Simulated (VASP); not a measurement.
# V (Im-3m) in VASP: single point with LDA

Aim: the single point of V with LDA.

Program: VASP 6.6.1. These are calculated values, not measurements. Logs are shortened: lines on timing, memory, paths and dates and some standing lists are left out, and cuts for length are marked.

## Step 1: The cell of the first run

It takes space group Im-3m (No. 229, cubic). Conventional cell: a = 3.026 Å, b = 3.026 Å, c = 3.026 Å, α = 90.00°, β = 90.00°, γ = 90.00°. Within 3.5 Å of V (site symmetry m-3m) lie 14 V at 2.62 to 3.03 Å.

## Step 2: Single point, LDA, collinear spin, ferromagnetic start

File INCAR:

```
ALGO = Normal
EDIFF = 1E-6
ENCUT = 500
GGA = CA
GGA_COMPAT = False
ISIF = 2
ISMEAR = -1
ISPIN = 2
LASPH = True
LCHARG = True
LELF = True
LMAXMIX = 4
LORBIT = 11
LREAL = False
LVHAR = True
LWAVE = False
MAGMOM = 2
NBANDS = 16
NELM = 200
PREC = Accurate
SIGMA = 0.1
```

File KPOINTS:

```
k-points
0
Gamma
  11 11 11
```

File POSCAR:

```
V
1.0
   -1.5130000000      1.5130000000      1.5130000000
    1.5130000000     -1.5130000000      1.5130000000
    1.5130000000      1.5130000000     -1.5130000000
V
1
Direct
    0.0000000000      0.0000000000      0.0000000000
```

Potentials or basis: VASP PAW LDA potentials, release 64 (V_sv).

The run is started by

```sh
$ cat potpaw_LDA.64/V_sv/POTCAR > POTCAR
$ mpirun -np 1 vasp_std > vasp.out
```

OUTCAR:

```text
EDIFF = 1E-6
   ENCUT = 500
   GGA = CA
   ISIF = 2
   ISMEAR = -1
   ISPIN = 2
   LASPH = True
   LORBIT = 11
   LREAL = False
   NELM = 200
   PREC = Accurate

 ion  position               nearest neighbor table
   1  0.000  0.000  0.000-

  LATTYP: Found a body centered cubic cell.
 ALAT       =     3.0260000000

  Lattice vectors:

 A1 = (  -1.5130000000,   1.5130000000,   1.5130000000)
 A2 = (   1.5130000000,  -1.5130000000,   1.5130000000)
 A3 = (   1.5130000000,   1.5130000000,  -1.5130000000)

Analysis of symmetry for initial positions (statically):
=====================================================================
 Subroutine PRICEL returns:
 Original cell was already a primitive cell.

 Routine SETGRP: Setting up the symmetry group for a
 body centered cubic supercell.

 Subroutine GETGRP returns: Found 48 space group operations
 (whereof 48 operations were pure point group operations)
 out of a pool of 48 trial point group operations.

The static configuration has the point symmetry O_h .

Analysis of symmetry for dynamics (positions and initial velocities):
=====================================================================
 Subroutine PRICEL returns:
 Original cell was already a primitive cell.

 Routine SETGRP: Setting up the symmetry group for a
 body centered cubic supercell.

 Subroutine GETGRP returns: Found 48 space group operations
 (whereof 48 operations were pure point group operations)
 out of a pool of 48 trial point group operations.

The dynamic configuration has the point symmetry O_h .

Analysis of structural, dynamic, and magnetic symmetry:
=====================================================================
 Subroutine PRICEL returns:
 Original cell was already a primitive cell.

 Routine SETGRP: Setting up the symmetry group for a
 body centered cubic supercell.

 Subroutine GETGRP returns: Found 48 space group operations
 (whereof 48 operations were pure point group operations)
 out of a pool of 48 trial point group operations.

The overall configuration has the point symmetry O_h .

 Subroutine INISYM returns: Found 48 space group operations
 (whereof 48 operations are pure point group operations),
 and found     1 'primitive' translations

----------------------------------------------------------------------------------------

                                     Primitive cell

[... 102 lines left out ...]
   EFERMI =   0.00;   METHOD = LEGACY
   ISMEAR =    -1;   SIGMA  =   0.10  broadening in eV -4-tet -1-fermi 0-gaus
   EFERMI_NEDOS =   21; number of points for ismear=-14 and -15
   IALGO  =     38    algorithm
   IMIX   =      4    mixing-type and parameters
     AMIX     =   0.40;   BMIX     =  1.00
     AMIX_MAG =   1.60;   BMIX_MAG =  1.00
  volume/ion in A,a.u.               =      13.85        93.49
  Fermi-wavevector in a.u.,A,eV,Ry     =   1.602742  3.028744 34.950411  2.568783
  Thomas-Fermi vector in A             =   2.699515
   LORBIT       =     11    0 simple, 1 ext, 2 COOP (PROOUT), +10 PAW based schemes
   GGA     = CA    functional components
   LHFCALC =     F    Hartree Fock is set to
   AEXX    =    0.0000 exact exchange contribution
   IVDW    =     0    specifies the selected vdW correction
   LEPSILON=     F    determine dielectric tensor
   LRPA    =     F    only Hartree local field effects (RPA)
 spin polarized calculation
  energy-cutoff  :      500.00
  volume of cell :       13.85
 maximum number of plane-waves:       370
   NGX =  9   NGY =  9   NGZ =  9

 number of electron      12.9999996 magnetization      -0.0019524

 number of electron      12.9999996 magnetization       0.0010620

 Free energy of the ion-electron system (eV)
  ---------------------------------------------------
  ext. energy  EPLUGINS =         0.00000000
  ---------------------------------------------------
  free energy    TOTEN  =        -9.90386562 eV

  energy without entropy =       -9.84361847  energy(sigma->0) =       -9.87374204

 E-fermi :   9.1484     XC(G=0): -13.0719

 val. band max:        9.0898582168   @ k =   0.2727   0.0000   0.0000
 cond. band min:       9.1485641915   @ k =   0.3636   0.1818   0.0000
 fundamental gap:      0.0587059746
 Fermi energy:         9.1484195935

 spin component 1

 k-point     1 :       0.0000    0.0000    0.0000
  band No.  band energies     occupation
      1     -53.8529      1.00000
      2     -27.6022      1.00000
      3     -27.6022      1.00000
      4     -27.6022      1.00000
      5       2.6805      1.00000
      6       9.5181      0.02421
[... 435 lines left out ...]
      5       7.1355      1.00000
      6       7.9180      1.00000
[... 8 lines left out ...]
     15      38.1510      0.00000
     16      40.6846      0.00000

 [... further k-points ...]

 spin component 2

 k-point     1 :       0.0000    0.0000    0.0000
  band No.  band energies     occupation
      1     -53.8521      1.00000
      2     -27.6014      1.00000
      3     -27.6014      1.00000
      4     -27.6014      1.00000
      5       2.6810      1.00000
      6       9.5188      0.02403
[... 435 lines left out ...]
      5       7.1361      1.00000
      6       7.9188      1.00000
[... 8 lines left out ...]
     15      38.1515      0.00000
     16      40.6851      0.00000

 [... further k-points ...]

------------------------ aborting loop because EDIFF is reached ----------------------------------------

  FORCE on cell =-STRESS in cart. coord.  units (eV):
  Direction    XX          YY          ZZ          XY          YZ          ZX
  --------------------------------------------------------------------------------------
  -------------------------------------------------------------------------------------
  Total       -1.4500158     -1.4500158     -1.4500158      0.0000000      0.0000000     -0.0000000
  in kB     -167.6897571   -167.6897571   -167.6897571      0.0000000      0.0000000     -0.0000000
  external PRESSURE =    -167.6897571 kB  Pullay stress =       0.0000000 kB

 VOLUME and BASIS-vectors are now :
 -----------------------------------------------------------------------------
  energy-cutoff  :      500.00
  volume of cell :       13.85
      direct lattice vectors                 reciprocal lattice vectors
    -1.513000000  1.513000000  1.513000000     0.000000000  0.330469266  0.330469266
     1.513000000 -1.513000000  1.513000000     0.330469266  0.000000000  0.330469266
     1.513000000  1.513000000 -1.513000000     0.330469266  0.330469266  0.000000000

 POSITION                                       TOTAL-FORCE (eV/Angst)
 -----------------------------------------------------------------------------------
      0.00000      0.00000      0.00000         0.000000      0.000000      0.000000
 -----------------------------------------------------------------------------------
    total drift:                                0.000000      0.000000      0.000000

  FREE ENERGIE OF THE ION-ELECTRON SYSTEM (eV)
  ---------------------------------------------------
  free  energy   TOTEN  =        -9.9038656178 eV

  energy  without entropy=       -9.8436184706  energy(sigma->0) =       -9.87374204

 total charge

# of ion       s       p       d       tot
------------------------------------------
    1        2.337   6.208   3.085  11.630

 magnetization (x)

# of ion       s       p       d       tot
------------------------------------------
    1        0.000   0.000   0.001   0.001
```

stdout:

```text
POSCAR found type information on POSCAR V
 POSCAR found :  1 types and       1 ions
 scaLAPACK will be used
 LDA part: xc-table for (Slater(with rela. corr.)+CA(PZ))
 , standard interpolation
 POSCAR, INCAR and KPOINTS ok, starting setup
 FFT: planning ... GRIDC
 FFT: planning ... GRID_SOFT
 FFT: planning ... GRID
 WAVECAR not read
 entering main loop
```

Wall time 19 s (1 thread of Intel Xeon 8481C, shared host); peak memory 0.13 GiB.

What came out:

| Item | Value |
| --- | --- |
| Free energy | -9.9039 eV |
| Pressure | -16.8 GPa |
| Net moment | 0.00 μB per cell |
| Valence electrons inside the program's atomic spheres | V 11.63 |

Levels at points of the mesh, in eV from the Fermi level:
Spin up:
```csv
k point,band 2,band 3,band 4,band 5,band 6,band 7,band 8,band 9,band 10,band 11
"(0.00, 0.00, 0.00)",-36.75,-36.75,-36.75,-6.47,0.37,0.37,0.37,2.29,2.29,20.31
```
Spin down:
```csv
k point,band 2,band 3,band 4,band 5,band 6,band 7,band 8,band 9,band 10,band 11
"(0.00, 0.00, 0.00)",-36.75,-36.75,-36.75,-6.47,0.37,0.37,0.37,2.29,2.29,20.32
```

Caveat: the cell stands under tension; the moments typed at the start vanished in this run.
